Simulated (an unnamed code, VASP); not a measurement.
## Sn4Se in VASP and in the unnamed code

```
CELL_PARAMETERS angstrom
0.00000 4.13428 4.13428
4.13428 0.00000 4.13428
4.13428 4.13428 0.00000
ATOMIC_POSITIONS crystal
Sn 0.84303 0.84303 0.84303
Sn 0.84303 0.84303 0.47091
Sn 0.84303 0.47091 0.84303
Sn 0.47091 0.84303 0.84303
Se 0.25000 0.25000 0.25000
```

Alike in both runs: task relaxation of cell and atoms; functional PBE; k mesh 4 × 4 × 4; occupations gaussian, width 0.1 eV; no spin polarisation.

|  | VASP | unnamed code |
| --- | --- | --- |
| version | VASP 6.6.1 | unnamed code |
| potentials or method | VASP PAW PBE potentials, release 64 (Sn_d, Se), cutoff 600 eV | scalar-relativistic, plane waves, PAW |
| valence electrons in the cell | 62 | 72 |

VASP gave:

```
gap on the k mesh at the Fermi level, each at its own relaxed structure (eV) : none
relaxed volume (Å³/atom)                                                     : 33.39
relaxed length of the cell vector where the two differ most in proportion (Å)              : 6.181
```

Q: Which values does the unnamed code return?

A: gap on the k mesh at the Fermi level, each at its own relaxed structure (eV): none; relaxed volume (Å³/atom): 33.50; relaxed length of the cell vector where the two differ most in proportion (Å): 6.188.

A gap of «none» marks a metal or a gap that the smearing closes. VASP's potentials hold 62 valence electrons a cell and the unnamed code's 72, so a difference there can come from the potentials and not from the codes.

Noted on VASP's run: the volume moved by over 15 %.

Run times:

- unnamed code: 33 s of wall time on 1 thread of an Intel Xeon Platinum 8375C (Ice Lake), started by `dft run input.yaml --threads 1 --pin off --max-ram 2560MiB --backend cpu --events-out ev --progress --plain --runs-dir out`.

Each run was timed once on a shared host, so it is rough. The unnamed code's time covers its whole relaxation, of 8 steps. The unnamed code was a development build. These times show the scale of the cost.
